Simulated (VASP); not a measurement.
A run of VASP 6.6.1 is set up as follows.

INCAR

```
SYSTEM = Sn4CO5
ALGO = Normal
DIPOL = 0.5 0.5 0.318
EDIFF = 1E-6
ENCUT = 520
GGA = PE
IDIPOL = 3
ISIF = 2
ISMEAR = 0
IVDW = 12
LASPH = .TRUE.
LCHARG = .FALSE.
LDIPOL = .TRUE.
LREAL = .FALSE.
LWAVE = .FALSE.
NBANDS = 56
NELM = 100
PREC = Accurate
SIGMA = 0.1
```

File KPOINTS:

```
k-points
0
G
  7 5 1
  0 0 0
```

POSCAR

```
Sn4CO5
1.0
    3.8363720854      0.0000000000      0.0000000000
    0.0000000000      6.1139355937      0.0000000000
    0.0000000000      0.0000000000     23.2716647157
O Sn C
5 4 1
Direct
    0.0000000000      0.3937311051      0.1718828476
    0.5000000000      0.5905966576      0.2360622870
    0.0000000000      0.7891442786      0.2999263603
    0.5000000000      0.9914786678      0.3618849282
    0.7500000000      1.7414786678      0.4950941351
    0.5000000000      0.2462583311      0.2031056929
    0.0000000000      0.7380694316      0.2048394417
    0.5000000000      0.6484830883      0.3341121374
    0.0000000000      0.1189669940      0.3308043554
    0.7500000000      1.7414786678      0.5445104538
```

Potentials or basis: VASP PAW PBE potentials, release 64 (O, Sn_d, C).

The run is started by

```console
$ cat potpaw_PBE.64/O/POTCAR potpaw_PBE.64/Sn_d/POTCAR potpaw_PBE.64/C/POTCAR > POTCAR
$ mpirun -np 1 vasp_std > vasp.out
```

Task: Predict the band gap on the k mesh.

Result: 0.90 eV (least direct gap 0.94 eV).

Task: Estimate the dispersion energy per atom.

Result: -0.129 eV.

Forces in eV/Å, atoms in the order of the input:
```
O    0.000 -0.332  0.307
O    0.000 -0.247  0.368
O   -0.003 -0.002 -0.002
O   -0.009  0.010  0.031
O    0.018 -0.013  0.710
Sn   0.000  1.263 -0.107
Sn   0.000 -0.680 -0.630
Sn  -0.001 -0.083  0.071
Sn   0.000  0.076 -0.010
C   -0.005  0.007 -0.737
```

Caveat: spin-orbit coupling is left out, which moves the levels of the heavy elements.

Time and hardware: the PBE+D3(BJ) single point behind this (10 atoms in its input) needed 27 min of wall time on one MPI rank of Intel Xeon Platinum 8488C (Sapphire Rapids). The host was shared, so the time is rough.
